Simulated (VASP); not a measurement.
Here is a VASP 6.6.1 calculation.

The input INCAR:

```
SYSTEM = ZnIr
ALGO = Normal
EDIFF = 1E-6
ENCUT = 500
GGA_COMPAT = .False.
ISIF = 2
ISMEAR = -1
ISPIN = 2
LASPH = .True.
LCHARG = .False.
LMAXMIX = 4
LORBIT = 11
LREAL = .False.
LWAVE = .False.
MAGMOM = 0 0.75
NBANDS = 22
NELM = 200
NUPDOWN = 0.75
PREC = Accurate
SIGMA = 0.03
```

The input KPOINTS:

```
k-points
0
Gamma
  14 14 8
  0 0 0
```

File POSCAR:

```
ZnIr
1.0
    2.7771790596      0.0000000000      0.0000000000
   -1.3885895298      2.4051076165      0.0000000000
    0.0000000000      0.0000000000      4.1638620700
Zn Ir
1 1
Direct
    0.6666666667      0.3333333333      0.5000000000
    0.0000000000      0.0000000000      0.0000000000
```

Potentials or basis: VASP PAW LDA potentials, release 64 (Zn, Ir).

Run with:

```sh
$ cat potpaw_LDA.64/Zn/POTCAR potpaw_LDA.64/Ir/POTCAR > POTCAR
$ mpirun -np 1 vasp_std > vasp.out
```

(1) What does it give for the pressure?

## Answers

(1) -5.9 GPa.

Caveat: the cell stands under tension; the total moment is fixed, so each spin has its own Fermi level and the state may be an excited one.

Run time: the LDA single point behind this (2 atoms in its input) took 76 s of wall time on one MPI rank of Intel Xeon 8481C. The host was shared, so the time is rough.
